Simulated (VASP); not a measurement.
Crystal: MnO.

```
Mn O
1.0
     0.00000    2.22391    2.22391
     2.22391    0.00000    2.22391
     2.22391    2.22391    0.00000
Mn O
1 1
Direct
  0.00000 0.00000 0.00000
  0.50000 0.50000 0.50000
```

Program: VASP 6.6.1. Alike in all runs: task single point; potentials or basis VASP PAW PBE potentials, release 64 (Mn_pv, O); spin collinear, ferromagnetic start; cell as given; cutoff (eV) 520; smearing fermi-dirac 0.05 eV.

Task: Order these runs on this cell by their band gap on the k mesh, lowest first.
A. level HF; k mesh 6 × 6 × 6; share of exact exchange 1
B. level r2SCAN-based global hybrid with 15 % exact exchange; k mesh 6 × 6 × 6; share of exact exchange 0.15
C. level HF; k mesh 5 × 5 × 5; share of exact exchange 1
D. level r2SCAN-based global hybrid with 50 % exact exchange; k mesh 6 × 6 × 6; share of exact exchange 0.5

Result: B (1.45 eV), D (5.12 eV), A (11.02 eV), C (11.25 eV).

Caveats: some runs use coarse meshes; a cell with one magnetic atom can't hold antiferromagnetic order, which such compounds often take; an odd mesh through Γ misses points on the zone boundary, where band edges can lie (at least some runs).

A k mesh can miss the band edges, odd and even meshes differently.

Cost: 4 timed runs behind this (inputs of 2 atoms) took 19 to 50 min of wall time each, on 1 to 4 MPI ranks of various AMD EPYC and Intel Xeon processors. Launch command of the longest: `mpirun -np 4 vasp_std > vasp.out`. The hosts were shared with other jobs, which can slow a run.
